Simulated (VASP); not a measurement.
A run of VASP 6.6.1 is set up as follows.

Contents of INCAR:

```
ALGO = Normal
EDIFF = 1E-6
ENCUT = 520
GGA = PS
ISIF = 2
ISMEAR = 0
LASPH = T
LCHARG = T
LELF = T
LREAL = F
LVHAR = T
LWAVE = F
NBANDS = 45
NELM = 100
PREC = Accurate
SIGMA = 0.02
```

File KPOINTS:

```
k-points
0
Gamma
  6 6 8
```

POSCAR

```
Si3N4
1.0
    7.6240699857      0.0000000000      0.0000000000
   -3.8120349928      6.6026382878      0.0000000000
    0.0000000000      0.0000000000      2.9105870511
Si N
6 8
Direct
    0.7675676605      0.1739277147      0.2500000000
    0.5936399459      0.7675676605      0.7500000000
    0.8260722853      0.5936399459      0.2500000000
    0.2324323395      0.8260722853      0.7500000000
    0.4063600541      0.2324323395      0.2500000000
    0.1739277147      0.4063600541      0.7500000000
    0.0296346692      0.3300009969      0.2500000000
    0.6996336723      0.0296346692      0.7500000000
    0.6699990031      0.6996336723      0.2500000000
    0.9703653308      0.6699990031      0.7500000000
    0.3003663277      0.9703653308      0.2500000000
    0.3300009969      0.3003663277      0.7500000000
    0.6666666667      0.3333333333      0.2500000000
    0.3333333333      0.6666666667      0.7500000000
```

Potentials or basis: VASP PAW PBE potentials, release 64 (Si, N).

Launch:

```bash
$ cat potpaw_PBE.64/Si/POTCAR potpaw_PBE.64/N/POTCAR > POTCAR
$ mpirun -np 1 vasp_std > vasp.out
```

(1) Estimate the pressure.

(2) Predict the largest force.

(3) What does it give for the band gap on the k mesh?

Results:

(1) 0.2 GPa.

(2) 0.008 eV/Å.

(3) 4.19 eV (least direct gap 4.38 eV).

Caveat: the PAW data sets were made with another functional, which shifts forces and pressure a little.

Timing: the PBEsol single point behind this (14 atoms in its input) took 3.2 min of wall time on one MPI rank of Intel Xeon 8481C. The host was shared, so the time is rough.
